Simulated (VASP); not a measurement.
# PtSe2 in VASP: further runs

PtSe2 is run at these levels: PBE, PBE+D3(BJ); tasks: single point.

Program: VASP 6.6.1. These are calculated values, not measurements. Logs are shortened: lines on timing, memory, paths and dates and some standing lists are left out, and cuts for length are marked.

## Step 1: The cell of the first run

The cell holds a slab with vacuum, 3 atoms: a = 3.707 Å, b = 3.707 Å, c = 25.298 Å, α = 90.00°, β = 90.00°, γ = 120.00°.

## Step 2: Single point, PBE

INCAR

```
  PREC = Accurate
  ENCUT = 400
  EDIFF = 1E-6
  ISMEAR = 0
  SIGMA = 0.02
  LREAL = False
  LASPH = True
  NELM = 120
  ALGO = Normal
  ISIF = 2
  LWAVE = False
  LCHARG = False
  LDIPOL = True
  IDIPOL = 3
  DIPOL = 0.5 0.5 0.500
  GGA = PE
  NBANDS = 18
  GGA_COMPAT = False
  NELMDL = -8
```

KPOINTS

```
Automatic mesh
0
Gamma
  12 12 1
```

POSCAR

```
PtSe2
1.0
    3.7070550500      0.0000000000      0.0000000000
   -1.8535275250      3.2104038470      0.0000000000
    0.0000000000      0.0000000000     25.2976181420
Se Pt
2 1
Direct
    0.6666666667      0.3333333333      0.4476470659
    0.3333333333      0.6666666667      0.5523529341
    0.0000000000      0.0000000000      0.5000000000
```

Potentials or basis: VASP PAW PBE potentials, release 64 (Se, Pt).

Run with:

```bash
$ cat potpaw_PBE.64/Se/POTCAR potpaw_PBE.64/Pt/POTCAR > POTCAR
$ mpirun -np 1 vasp_std > vasp.out
```

OUTCAR:

```text
PREC = Accurate
   ENCUT = 400
   EDIFF = 1E-6
   ISMEAR = 0
   LREAL = False
   LASPH = True
   NELM = 120
   ISIF = 2
   GGA = PE
   NELMDL = -8

 ion  position               nearest neighbor table
   1  0.667  0.333  0.448-   3 2.52   3 2.52   3 2.52
   2  0.333  0.667  0.552-   3 2.52   3 2.52   3 2.52
   3  0.000  0.000  0.500-   1 2.52   2 2.52   1 2.52   2 2.52   1 2.52   2 2.52

  LATTYP: Found a hexagonal cell.
 ALAT       =     3.7070550500
 C/A-ratio  =     6.8241819452

  Lattice vectors:

 A1 = (   3.7070550500,   0.0000000000,   0.0000000000)
 A2 = (  -1.8535275250,   3.2104038470,   0.0000000000)
 A3 = (   0.0000000000,   0.0000000000,  25.2976181420)

Analysis of symmetry for initial positions (statically):
=====================================================================
 Subroutine PRICEL returns:
 Original cell was already a primitive cell.

 Routine SETGRP: Setting up the symmetry group for a
 hexagonal supercell.

 Subroutine GETGRP returns: Found 12 space group operations
 (whereof 12 operations were pure point group operations)
 out of a pool of 24 trial point group operations.

The static configuration has the point symmetry D_3d.

Analysis of symmetry for dynamics (positions and initial velocities):
=====================================================================
 Subroutine PRICEL returns:
 Original cell was already a primitive cell.

 Routine SETGRP: Setting up the symmetry group for a
 hexagonal supercell.

 Subroutine GETGRP returns: Found 12 space group operations
 (whereof 12 operations were pure point group operations)
 out of a pool of 24 trial point group operations.

The dynamic configuration has the point symmetry D_3d.

 Subroutine INISYM returns: Found 12 space group operations
 (whereof 12 operations are pure point group operations),
 and found     1 'primitive' translations

----------------------------------------------------------------------------------------

                                     Primitive cell

  volume of cell :     301.0706

  direct lattice vectors                    reciprocal lattice vectors
     3.707055050  0.000000000  0.000000000     0.269755908  0.155743646  0.000000000
    -1.853527525  3.210403847  0.000000000     0.000000000  0.311487292  0.000000000
     0.000000000  0.000000000 25.297618142     0.000000000  0.000000000  0.039529413

  length of vectors
     3.707055050  3.707055050 25.297618142     0.311487292  0.311487292  0.039529413

  position of ions in fractional coordinates (direct lattice)
     0.666666667  0.333333333  0.447647066
     0.333333333  0.666666667  0.552352934
     0.000000000  0.000000000  0.500000000

  ion indices of the primitive-cell ions
   primitive index   ion index
                 1           1
                 2           2
                 3           3

----------------------------------------------------------------------------------------

 KPOINTS: Automatic mesh

Automatic generation of k-mesh.
 Grid dimensions read from file:
 generate k-points for:   12   12    1

 Generating k-lattice:

  Cartesian coordinates                     Fractional coordinates (reciprocal lattice)
     0.022479659  0.012978637  0.000000000     0.083333333  0.000000000  0.000000000
     0.000000000  0.025957274  0.000000000     0.000000000  0.083333333  0.000000000
     0.000000000  0.000000000  0.039529413     0.000000000  0.000000000  1.000000000

  Length of vectors
     0.025957274  0.025957274  0.039529413

  Shift w.r.t. Gamma in fractional coordinates (k-lattice)
     0.000000000  0.000000000  0.000000000

 Subroutine IBZKPT returns following result:
 ===========================================

 Found     19 irreducible k-points:

 Following reciprocal coordinates:
            Coordinates               Weight
  0.000000  0.000000  0.000000      1.000000
  0.083333  0.000000  0.000000      6.000000
  0.166667  0.000000  0.000000      6.000000
  0.250000  0.000000  0.000000      6.000000
  0.333333  0.000000  0.000000      6.000000
  0.416667  0.000000  0.000000      6.000000
[... 11 lines left out ...]
  0.333333  0.250000  0.000000     12.000000
  0.333333  0.333333  0.000000      2.000000
   k-points           NKPTS =     19   k-points in BZ     NKDIM =     19   number of bands    NBANDS=     18
   number of dos      NEDOS =    301   number of ions     NIONS =      3
   total plane-waves  NPLWV =  96768
   dimension x,y,z NGX =    24 NGY =   24 NGZ =  168
   dimension x,y,z NGXF=    48 NGYF=   48 NGZF=  336
   ions per type =               2   1
   NGX,Y,Z   is equivalent  to a cutoff of  10.76, 10.76, 11.04 a.u.
   NGXF,Y,Z  is equivalent  to a cutoff of  21.53, 21.53, 22.08 a.u.
 SYSTEM =  unknown system
   PREC   = accura    normal or accurate (medium, high low for compatibility)
   ISTART =      0    job   : 0-new  1-cont  2-samecut
   ICHARG =      2    charge: 1-file 2-atom 10-const
   ISPIN  =      1    spin polarized calculation?
   LNONCOLLINEAR =      F non collinear calculations
   LSORBIT =      F    spin-orbit coupling
   LASPH  =      T    aspherical Exc in radial PAW
   ENCUT  =  400.0 eV  29.40 Ry    5.42 a.u.   6.05  6.05 41.25*2*pi/ulx,y,z
   NELM   =    120;   NELMIN=  2; NELMDL= -8     # of ELM steps
   EDIFF  = 0.1E-05   stopping-criterion for ELM
   LREAL  =      F    real-space projection
   EDIFFG = 0.1E-04   stopping-criterion for IOM
   NSW    =      0    number of steps for IOM
   IBRION =     -1    ionic relax: 0-MD 1-quasi-New 2-CG
   NFREE  =      0    steps in history (QN), initial steepest desc. (CG)
   ISIF   =      2    stress and relaxation
   ISYM   =      2    0-nonsym 1-usesym 2-fastsym
   POTIM  = 0.5000    time-step for ionic-motion
   TEBEG  =    0.0;   TEEND  =   0.0 temperature during run
   PSTRESS=    0.0 pullay stress
   NELECT =      22.0000    total number of electrons
   NUPDOWN=      -1.0000    fix difference up-down
   EMIN   =  10.00;   EMAX   =-10.00  energy-range for DOS
   EFERMI =   0.00;   METHOD = LEGACY
   ISMEAR =     0;   SIGMA  =   0.02  broadening in eV -4-tet -1-fermi 0-gaus
   EFERMI_NEDOS =   21; number of points for ismear=-14 and -15
   IALGO  =     38    algorithm
   IMIX   =      4    mixing-type and parameters
     AMIX     =   0.40;   BMIX     =  1.00
     AMIX_MAG =   1.60;   BMIX_MAG =  1.00
  volume/ion in A,a.u.               =     100.36       677.24
  Fermi-wavevector in a.u.,A,eV,Ry     =   0.684426  1.293377  6.373492  0.468438
  Thomas-Fermi vector in A             =   1.764075
   LORBIT       =      0    0 simple, 1 ext, 2 COOP (PROOUT), +10 PAW based schemes
   GGA     = PE    functional components
   LHFCALC =     F    Hartree Fock is set to
   AEXX    =    0.0000 exact exchange contribution
   IVDW    =     0    specifies the selected vdW correction
   LEPSILON=     F    determine dielectric tensor
   LRPA    =     F    only Hartree local field effects (RPA)
 non-spin polarized calculation
 Gauss-broadening in eV      SIGMA  =   0.02
  energy-cutoff  :      400.00
  volume of cell :      301.07
 maximum number of plane-waves:      5544
   NGX = 13   NGY = 13   NGZ = 83

 dipolmoment           0.000000      0.000000     -0.000000 electrons x Angstroem

 number of electron      21.9999999 magnetization

 dipolmoment           0.000000      0.000000      0.000000 electrons x Angstroem

 Free energy of the ion-electron system (eV)
  ---------------------------------------------------
  ext. energy  EPLUGINS =         0.00000000
  ---------------------------------------------------
  free energy    TOTEN  =       -14.28724055 eV

  energy without entropy =      -14.28724055  energy(sigma->0) =      -14.28724055

 E-fermi :  -3.2556     XC(G=0):  -2.6915

 val. band max:       -3.4088348795   @ k =   0.0833   0.0000   0.0000
 cond. band min:      -2.0400432723   @ k =   0.2500   0.0000   0.0000
 fundamental gap:      1.3687916072
 Fermi energy:        -3.2555562678

 k-point     1 :       0.0000    0.0000    0.0000
  band No.  band energies     occupation
      1     -17.4572      2.00000
      2     -15.6922      2.00000
      3      -8.5634      2.00000
      4      -8.5058      2.00000
      5      -8.5058      2.00000
      6      -6.2921      2.00000
[... 10 lines left out ...]
     17       2.2528      0.00000
     18       2.8618      0.00000

 k-point     2 :       0.0833    0.0000    0.0000
  band No.  band energies     occupation
      1     -17.3821      2.00000
      2     -15.6955      2.00000
      3      -8.5253      2.00000
      4      -8.4850      2.00000
      5      -8.4610      2.00000
      6      -6.3966      2.00000
[... 10 lines left out ...]
     17       2.6129      0.00000
     18       3.0050      0.00000

 k-point     3 :       0.1667    0.0000    0.0000
  band No.  band energies     occupation
      1     -17.1664      2.00000
      2     -15.7060      2.00000
      3      -8.5481      2.00000
      4      -8.3427      2.00000
      5      -8.2707      2.00000
      6      -6.7807      2.00000
[... 10 lines left out ...]
     17       2.9169      0.00000
     18       3.2340      0.00000

 k-point     4 :       0.2500    0.0000    0.0000
  band No.  band energies     occupation
      1     -16.8411      2.00000
      2     -15.7238      2.00000
      3      -8.5532      2.00000
      4      -8.2024      2.00000
      5      -8.0242      2.00000
      6      -7.3539      2.00000
[... 10 lines left out ...]
     17       3.2524      0.00000
     18       3.7177      0.00000

 k-point     5 :       0.3333    0.0000    0.0000
  band No.  band energies     occupation
      1     -16.4673      2.00000
      2     -15.7475      2.00000
      3      -8.8137      2.00000
      4      -8.1102      2.00000
      5      -8.0188      2.00000
      6      -7.3103      2.00000
[... 10 lines left out ...]
     17       3.7395      0.00000
     18       4.0386      0.00000

 k-point     6 :       0.4167    0.0000    0.0000
  band No.  band energies     occupation
      1     -16.1438      2.00000
      2     -15.7757      2.00000
      3      -9.3254      2.00000
      4      -8.0841      2.00000
      5      -7.7425      2.00000
      6      -7.0969      2.00000
[... 10 lines left out ...]
     17       4.1852      0.00000
     18       4.8797      0.00000

 k-point     7 :       0.5000    0.0000    0.0000
  band No.  band energies     occupation
      1     -16.0019      2.00000
      2     -15.7983      2.00000
      3      -9.5440      2.00000
      4      -8.0834      2.00000
      5      -7.4057      2.00000
      6      -7.2261      2.00000
[... 10 lines left out ...]
     17       4.7673      0.00000
     18       5.2835      0.00000

 k-point     8 :       0.0833    0.0833    0.0000
  band No.  band energies     occupation
      1     -17.2366      2.00000
      2     -15.7025      2.00000
      3      -8.5357      2.00000
      4      -8.3919      2.00000
      5      -8.3366      2.00000
      6      -6.5480      2.00000
[... 10 lines left out ...]
     17       3.1092      0.00000
     18       3.2368      0.00000
[... 124 lines left out ...]
     17       4.2745      0.00000
     18       4.4667      0.00000

 k-point    15 :       0.3333    0.1667    0.0000
  band No.  band energies     occupation
      1     -16.0339      2.00000
      2     -15.7769      2.00000
      3      -9.0871      2.00000
      4      -8.2472      2.00000
      5      -7.6253      2.00000
      6      -7.0253      2.00000
[... 10 lines left out ...]
     17       4.7691      0.00000
     18       5.1507      0.00000

 k-point    16 :       0.4167    0.1667    0.0000
  band No.  band energies     occupation
      1     -15.9062      2.00000
      2     -15.7982      2.00000
      3      -9.2655      2.00000
      4      -8.2466      2.00000
      5      -7.4629      2.00000
      6      -7.0072      2.00000
[... 10 lines left out ...]
     17       4.9094      0.00000
     18       5.0874      0.00000

 k-point    17 :       0.2500    0.2500    0.0000
  band No.  band energies     occupation
      1     -16.0435      2.00000
      2     -15.7709      2.00000
      3      -8.8330      2.00000
      4      -8.2653      2.00000
      5      -7.8329      2.00000
      6      -7.1514      2.00000
[... 10 lines left out ...]
     17       5.0669      0.00000
     18       5.1495      0.00000

 k-point    18 :       0.3333    0.2500    0.0000
  band No.  band energies     occupation
      1     -15.8598      2.00000
      2     -15.7882      2.00000
      3      -8.9382      2.00000
      4      -8.2997      2.00000
      5      -7.9240      2.00000
      6      -6.9937      2.00000
[... 10 lines left out ...]
     17       5.2310      0.00000
     18       5.6678      0.00000

 k-point    19 :       0.3333    0.3333    0.0000
  band No.  band energies     occupation
      1     -15.7930      2.00000
      2     -15.7930      2.00000
      3      -8.6962      2.00000
      4      -8.3205      2.00000
      5      -8.3205      2.00000
      6      -6.8883      2.00000
[... 10 lines left out ...]
     17       5.3636      0.00000
     18       5.5972      0.00000

------------------------ aborting loop because EDIFF is reached ----------------------------------------

 vacuum level on the upper side and lower side of the slab       (xc-potential included)        -0.007        -0.007

  FORCE on cell =-STRESS in cart. coord.  units (eV):
  Direction    XX          YY          ZZ          XY          YZ          ZX
  --------------------------------------------------------------------------------------
  -------------------------------------------------------------------------------------
  Total        0.8938238      0.8938238      0.1723595      0.0000000      0.0000000     -0.0000000
  in kB        4.7565732      4.7565732      0.9172285      0.0000000      0.0000000     -0.0000000
  external PRESSURE =       3.4767916 kB  Pullay stress =       0.0000000 kB

 VOLUME and BASIS-vectors are now :
 -----------------------------------------------------------------------------
  energy-cutoff  :      400.00
  volume of cell :      301.07
      direct lattice vectors                 reciprocal lattice vectors
     3.707055050  0.000000000  0.000000000     0.269755908  0.155743646  0.000000000
    -1.853527525  3.210403847  0.000000000     0.000000000  0.311487292  0.000000000
     0.000000000  0.000000000 25.297618142     0.000000000  0.000000000  0.039529413

 POSITION                                       TOTAL-FORCE (eV/Angst)
 -----------------------------------------------------------------------------------
      1.85353      1.07013     11.32440        -0.000000     -0.000000     -0.075960
     -0.00000      2.14027     13.97321         0.000000      0.000000      0.075960
      0.00000      0.00000     12.64881        -0.000000      0.000000      0.000000
 -----------------------------------------------------------------------------------
    total drift:                                0.000000     -0.000000      0.000000

  FREE ENERGIE OF THE ION-ELECTRON SYSTEM (eV)
  ---------------------------------------------------
  free  energy   TOTEN  =       -14.2872405531 eV

  energy  without entropy=      -14.2872405531  energy(sigma->0) =      -14.28724055

 vacuum level on the upper side and lower side of the slab         2.235         2.235
```

It took 3.8 min on 1 thread of Intel Xeon 8481C, shared host; peak memory 0.31 GiB.

What came out:

| Quantity | Value |
| --- | --- |
| Free energy | -14.2872 eV |
| Largest force | 0.076 eV/Å |
| Band gap on the k mesh | 1.37 eV (least direct gap 1.66 eV) |

Forces on the atoms (eV/Å):
```
Se   0.000  0.000 -0.076
Se   0.000  0.000  0.076
Pt   0.000  0.000  0.000
```

Caveat: spin-orbit coupling is left out, which moves the levels of the heavy elements.

[end of part 1 of 2]
